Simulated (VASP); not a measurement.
# Cu (Fm-3m) in VASP: a series of runs

The runs below take Cu through single point, with PBE.

Everything below comes from runs of VASP 6.6.1. Logs are shortened: lines on timing, memory, paths and dates and some standing lists are left out, and cuts for length are marked.

### 1 The cell of the first run

Symmetry: Fm-3m, No. 225, cubic system. The conventional cell has a = 3.615 Å, b = 3.615 Å, c = 3.615 Å, α = 90.00°, β = 90.00°, γ = 90.00°. Within 3.4 Å of Cu (site symmetry m-3m) lie 12 Cu at 2.56 Å.

### 2 Single point, PBE

Input file INCAR:

```
SYSTEM = Cu
PREC = Accurate
ENCUT = 600
EDIFF = 1E-6
ISMEAR = 0
SIGMA = 0.1
LREAL = .False.
LASPH = .True.
NELM = 120
ALGO = Normal
ISIF = 2
LWAVE = .False.
LCHARG = .True.
GGA = PE
LELF = .True.
LVHAR = .True.
NBANDS = 12
GGA_COMPAT = .False.
```

Input file KPOINTS:

```
Automatic mesh
0
Gamma
  10 10 10
  0 0 0
```

Input file POSCAR:

```
Cu
1.0
    0.0000000000      1.8075000000      1.8075000000
    1.8075000000      0.0000000000      1.8075000000
    1.8075000000      1.8075000000      0.0000000000
Cu
1
Direct
    0.0000000000      0.0000000000      0.0000000000
```

Potentials or basis: VASP PAW PBE potentials, release 64 (Cu).

The run is started by

```
cat potpaw_PBE.64/Cu/POTCAR > POTCAR
mpirun -np 1 vasp_std > vasp.out
```

OUTCAR:

```text
SYSTEM = Cu
   PREC = Accurate
   ENCUT = 600
   EDIFF = 1E-6
   ISMEAR = 0
   LREAL = .False.
   LASPH = .True.
   NELM = 120
   ISIF = 2
   GGA = PE

 ion  position               nearest neighbor table
   1  0.000  0.000  0.000-

  LATTYP: Found a face centered cubic cell.
 ALAT       =     3.6150000000

  Lattice vectors:

 A1 = (   0.0000000000,   1.8075000000,   1.8075000000)
 A2 = (   1.8075000000,   0.0000000000,   1.8075000000)
 A3 = (   1.8075000000,   1.8075000000,   0.0000000000)

Analysis of symmetry for initial positions (statically):
=====================================================================
 Subroutine PRICEL returns:
 Original cell was already a primitive cell.

 Routine SETGRP: Setting up the symmetry group for a
 face centered cubic supercell.

 Subroutine GETGRP returns: Found 48 space group operations
 (whereof 48 operations were pure point group operations)
 out of a pool of 48 trial point group operations.

The static configuration has the point symmetry O_h .

Analysis of symmetry for dynamics (positions and initial velocities):
=====================================================================
 Subroutine PRICEL returns:
 Original cell was already a primitive cell.

 Routine SETGRP: Setting up the symmetry group for a
 face centered cubic supercell.

 Subroutine GETGRP returns: Found 48 space group operations
 (whereof 48 operations were pure point group operations)
 out of a pool of 48 trial point group operations.

The dynamic configuration has the point symmetry O_h .

 Subroutine INISYM returns: Found 48 space group operations
 (whereof 48 operations are pure point group operations),
 and found     1 'primitive' translations

----------------------------------------------------------------------------------------

                                     Primitive cell

  volume of cell :      11.8104

  direct lattice vectors                    reciprocal lattice vectors
     0.000000000  1.807500000  1.807500000    -0.276625173  0.276625173  0.276625173
     1.807500000  0.000000000  1.807500000     0.276625173 -0.276625173  0.276625173
     1.807500000  1.807500000  0.000000000     0.276625173  0.276625173 -0.276625173

  length of vectors
     2.556191014  2.556191014  2.556191014     0.479128854  0.479128854  0.479128854

  position of ions in fractional coordinates (direct lattice)
     0.000000000  0.000000000  0.000000000

  ion indices of the primitive-cell ions
   primitive index   ion index
                 1           1

----------------------------------------------------------------------------------------

 KPOINTS: Automatic mesh

Automatic generation of k-mesh.
 Grid dimensions read from file:
 generate k-points for:   10   10   10

 Generating k-lattice:

  Cartesian coordinates                     Fractional coordinates (reciprocal lattice)
    -0.027662517  0.027662517  0.027662517     0.100000000  0.000000000  0.000000000
     0.027662517 -0.027662517  0.027662517     0.000000000  0.100000000  0.000000000
     0.027662517  0.027662517 -0.027662517     0.000000000  0.000000000  0.100000000

  Length of vectors
     0.047912885  0.047912885  0.047912885

  Shift w.r.t. Gamma in fractional coordinates (k-lattice)
     0.000000000  0.000000000  0.000000000

 Subroutine IBZKPT returns following result:
 ===========================================

 Found     47 irreducible k-points:

 Following reciprocal coordinates:
            Coordinates               Weight
  0.000000  0.000000  0.000000      1.000000
  0.100000  0.000000  0.000000      8.000000
  0.200000  0.000000  0.000000      8.000000
  0.300000  0.000000  0.000000      8.000000
  0.400000  0.000000  0.000000      8.000000
  0.500000  0.000000  0.000000      4.000000
[... 16 lines left out ...]
  0.300000  0.300000  0.000000      6.000000
  0.400000  0.300000  0.000000     24.000000
 [... further k-points ...]
   k-points           NKPTS =     47   k-points in BZ     NKDIM =     47   number of bands    NBANDS=     12
   number of dos      NEDOS =    301   number of ions     NIONS =      1
   total plane-waves  NPLWV =   8000
   dimension x,y,z NGX =    20 NGY =   20 NGZ =   20
   dimension x,y,z NGXF=    40 NGYF=   40 NGZF=   40
   ions per type =               1
   NGX,Y,Z   is equivalent  to a cutoff of  13.01, 13.01, 13.01 a.u.
   NGXF,Y,Z  is equivalent  to a cutoff of  26.01, 26.01, 26.01 a.u.
 SYSTEM =  Cu
   PREC   = accura    normal or accurate (medium, high low for compatibility)
   ISTART =      0    job   : 0-new  1-cont  2-samecut
   ICHARG =      2    charge: 1-file 2-atom 10-const
   ISPIN  =      1    spin polarized calculation?
   LNONCOLLINEAR =      F non collinear calculations
   LSORBIT =      F    spin-orbit coupling
   LASPH  =      T    aspherical Exc in radial PAW
   ENCUT  =  600.0 eV  44.10 Ry    6.64 a.u.   5.11  5.11  5.11*2*pi/ulx,y,z
   NELM   =    120;   NELMIN=  2; NELMDL= -5     # of ELM steps
   EDIFF  = 0.1E-05   stopping-criterion for ELM
   LREAL  =      F    real-space projection
   EDIFFG = 0.1E-04   stopping-criterion for IOM
   NSW    =      0    number of steps for IOM
   IBRION =     -1    ionic relax: 0-MD 1-quasi-New 2-CG
   NFREE  =      0    steps in history (QN), initial steepest desc. (CG)
   ISIF   =      2    stress and relaxation
   ISYM   =      2    0-nonsym 1-usesym 2-fastsym
   POTIM  = 0.5000    time-step for ionic-motion
   TEBEG  =    0.0;   TEEND  =   0.0 temperature during run
   PSTRESS=    0.0 pullay stress
   NELECT =      11.0000    total number of electrons
   NUPDOWN=      -1.0000    fix difference up-down
   EMIN   =  10.00;   EMAX   =-10.00  energy-range for DOS
   EFERMI =   0.00;   METHOD = LEGACY
   ISMEAR =     0;   SIGMA  =   0.10  broadening in eV -4-tet -1-fermi 0-gaus
   EFERMI_NEDOS =   21; number of points for ismear=-14 and -15
   IALGO  =     38    algorithm
   IMIX   =      4    mixing-type and parameters
     AMIX     =   0.40;   BMIX     =  1.00
     AMIX_MAG =   1.60;   BMIX_MAG =  1.00
  volume/ion in A,a.u.               =      11.81        79.70
  Fermi-wavevector in a.u.,A,eV,Ry     =   1.598763  3.021224 34.777078  2.556043
  Thomas-Fermi vector in A             =   2.696162
   LORBIT       =      0    0 simple, 1 ext, 2 COOP (PROOUT), +10 PAW based schemes
   GGA     = PE    functional components
   LHFCALC =     F    Hartree Fock is set to
   AEXX    =    0.0000 exact exchange contribution
   IVDW    =     0    specifies the selected vdW correction
   LEPSILON=     F    determine dielectric tensor
   LRPA    =     F    only Hartree local field effects (RPA)
 non-spin polarized calculation
 Gauss-broadening in eV      SIGMA  =   0.10
  energy-cutoff  :      600.00
  volume of cell :       11.81
 maximum number of plane-waves:       411
   NGX = 11   NGY = 11   NGZ = 11

 number of electron      11.0000001 magnetization

 Free energy of the ion-electron system (eV)
  ---------------------------------------------------
  ext. energy  EPLUGINS =         0.00000000
  ---------------------------------------------------
  free energy    TOTEN  =        -3.71330871 eV

  energy without entropy =       -3.71041637  energy(sigma->0) =       -3.71186254

 E-fermi :   7.4729     XC(G=0): -12.7267

 val. band max:        7.4671722467   @ k =   0.5000   0.1000   0.0000
 cond. band min:       7.6856059271   @ k =   0.5000   0.3000   0.1000
 fundamental gap:      0.2184336803
 Fermi energy:         7.4729234428

 k-point     1 :       0.0000    0.0000    0.0000
  band No.  band energies     occupation
      1      -1.7661      2.00000
      2       4.5549      2.00000
      3       4.5549      2.00000
      4       4.5549      2.00000
      5       5.3769      2.00000
      6       5.3769      2.00000
      7      30.1792      0.00000
      8      32.8236      0.00000
      9      32.8236      0.00000
     10      32.8236      0.00000
     11      35.3147      0.00000
     12      35.3147      0.00000

 k-point     2 :       0.1000    0.0000    0.0000
  band No.  band energies     occupation
      1      -1.4038      2.00000
      2       4.4814      2.00000
      3       4.6190      2.00000
      4       4.6190      2.00000
      5       5.3543      2.00000
      6       5.3543      2.00000
      7      27.6630      0.00000
      8      30.9303      0.00000
      9      31.9243      0.00000
     10      31.9243      0.00000
     11      36.7015      0.00000
     12      36.7015      0.00000

 k-point     3 :       0.2000    0.0000    0.0000
  band No.  band energies     occupation
      1      -0.3628      2.00000
      2       4.3338      2.00000
      3       4.7149      2.00000
      4       4.7149      2.00000
      5       5.3759      2.00000
      6       5.3759      2.00000
      7      22.5180      0.00000
      8      30.4191      0.00000
      9      30.8188      0.00000
     10      30.8188      0.00000
     11      37.1456      0.00000
     12      37.2468      0.00000
[... 286 lines left out ...]
 k-point    23 :       0.3000    0.3000    0.0000
  band No.  band energies     occupation
      1       1.8719      2.00000
      2       3.6253      2.00000
      3       5.1069      2.00000
      4       5.4564      2.00000
      5       5.4564      2.00000
      6       5.7337      2.00000
      7      23.1120      0.00000
      8      23.3301      0.00000
      9      23.3301      0.00000
     10      26.0249      0.00000
     11      28.8332      0.00000
     12      46.6068      0.00000

 k-point    24 :       0.4000    0.3000    0.0000
  band No.  band energies     occupation
      1       2.5898      2.00000
      2       3.4890      2.00000
      3       5.0835      2.00000
      4       5.5148      2.00000
      5       5.9128      2.00000
      6       6.5297      2.00000
      7      19.7154      0.00000
      8      20.5373      0.00000
      9      22.5242      0.00000
     10      26.6084      0.00000
     11      30.2935      0.00000
     12      45.1894      0.00000

 [... further k-points ...]

------------------------ aborting loop because EDIFF is reached ----------------------------------------

  FORCE on cell =-STRESS in cart. coord.  units (eV):
  Direction    XX          YY          ZZ          XY          YZ          ZX
  --------------------------------------------------------------------------------------
  -------------------------------------------------------------------------------------
  Total        0.1920103      0.1920103      0.1920103     -0.0000000     -0.0000000      0.0000000
  in kB       26.0477444     26.0477444     26.0477444     -0.0000000     -0.0000000      0.0000000
  external PRESSURE =      26.0477444 kB  Pullay stress =       0.0000000 kB

 VOLUME and BASIS-vectors are now :
 -----------------------------------------------------------------------------
  energy-cutoff  :      600.00
  volume of cell :       11.81
      direct lattice vectors                 reciprocal lattice vectors
     0.000000000  1.807500000  1.807500000    -0.276625173  0.276625173  0.276625173
     1.807500000  0.000000000  1.807500000     0.276625173 -0.276625173  0.276625173
     1.807500000  1.807500000  0.000000000     0.276625173  0.276625173 -0.276625173

 POSITION                                       TOTAL-FORCE (eV/Angst)
 -----------------------------------------------------------------------------------
      0.00000      0.00000      0.00000         0.000000      0.000000      0.000000
 -----------------------------------------------------------------------------------
    total drift:                                0.000000      0.000000      0.000000

  FREE ENERGIE OF THE ION-ELECTRON SYSTEM (eV)
  ---------------------------------------------------
  free  energy   TOTEN  =        -3.7133087085 eV

  energy  without entropy=       -3.7104163745  energy(sigma->0) =       -3.71186254
```

It took 7.9 s on 1 thread of Intel Xeon (Emerald Rapids), shared host; peak memory 0.13 GiB.

Results:

- Free energy: -3.7133 eV
- Pressure: 2.6 GPa
- Band gap on the k mesh: zero (an odd number of electrons rules out a gap without spin polarisation)

### 3 Single point, PBE

Input file INCAR:

```
PREC = Accurate
ENCUT = 600
EDIFF = 1E-6
ISMEAR = 0
SIGMA = 0.1
LREAL = False
LASPH = True
NELM = 120
ALGO = Normal
ISIF = 2
LWAVE = False
LCHARG = False
GGA = PE
NBANDS = 12
GGA_COMPAT = False
```

Input file KPOINTS:

```
regular mesh
0
Gamma
  26 26 26
```

POSCAR is that of step 2.

Potentials or basis: VASP PAW PBE potentials, release 64 (Cu).

The run is started by

```
cat potpaw_PBE.64/Cu/POTCAR > POTCAR
mpirun -np 1 vasp_std > vasp.out
```

Run time: 86 s. Hardware: 1 thread of Intel Xeon 8481C, shared host; peak memory 0.19 GiB.

The run converged. Its results:

| Item | Value |
| --- | --- |
| Free energy | -3.7278 eV |
| Pressure | 2.4 GPa |
| Band gap on the k mesh | zero (an odd number of electrons rules out a gap without spin polarisation) |

Levels at points of the mesh, in eV from the Fermi level:
```csv
k point,band 3,band 4,band 5,band 6,band 7,band 8,band 9,band 10
"(0.00, 0.00, 0.00)",-3.05,-3.05,-2.22,-2.22,22.57,25.22,25.22,25.22
"(0.50, 0.00, 0.00)",-3.08,-1.66,-1.66,-1.02,3.74,21.07,22.05,22.05
"(0.50, 0.50, 0.00)",-1.67,-1.51,-1.51,1.48,7.09,13.06,13.06,17.56
```

### 4 Single point, PBE

Input file INCAR:

```
SYSTEM = Cu
PREC = Accurate ; ENCUT = 600
EDIFF = 1E-6 ; ISMEAR = 0
SIGMA = 0.1 ; LREAL = .FALSE.
LASPH = .TRUE. ; NELM = 120
ALGO = Normal ; ISIF = 2
LWAVE = .FALSE. ; LCHARG = .TRUE.
GGA = PE ; LELF = .TRUE.
LVHAR = .TRUE. ; NBANDS = 12
GGA_COMPAT = .FALSE.
```

Input file KPOINTS:

```
regular mesh
0
G
  32 32 32
  0 0 0
```

POSCAR is that of step 3.

The run is started by

```
cat potpaw_PBE.64/Cu/POTCAR > POTCAR
mpirun -np 1 vasp_std > vasp.out
```

Run time: 1.8 min. Hardware: 1 thread of Intel Xeon 8481C, shared host; peak memory 0.26 GiB.

The run converged. Its results:

* Free energy: -3.7274 eV
* Pressure: 2.3 GPa
* Band gap on the k mesh: zero (an odd number of electrons rules out a gap without spin polarisation)

Levels at points of the mesh, in eV from the Fermi level:
| k point | band 4 | band 5 | band 6 | band 7 | band 8 | band 9 |
| --- | --- | --- | --- | --- | --- | --- |
| (0.00, 0.00, 0.00) | -3.06 | -2.24 | -2.24 | 22.56 | 25.21 | 25.21 |
| (0.50, 0.00, 0.00) | -1.67 | -1.67 | -1.03 | 3.72 | 21.05 | 22.04 |
| (0.50, 0.50, 0.00) | -1.53 | -1.53 | 1.47 | 7.08 | 13.05 | 13.05 |

### 5 Overview

```tsv
k mesh	gap on the mesh (eV)	pressure (GPa)
10 × 10 × 10	none	2.6
26 × 26 × 26	none	2.4
32 × 32 × 32	none	2.3
```

Alike in all rows: task single point; level PBE; potentials or basis VASP PAW PBE potentials, release 64 (Cu); no spin polarisation; cell as given; cutoff (eV) 600; smearing gaussian 0.1 eV.

Total energies depend on the potentials used, so only differences within one code and one set of settings carry meaning.

The gap in the log of VASP goes by the Fermi energy; the results here count the filled bands.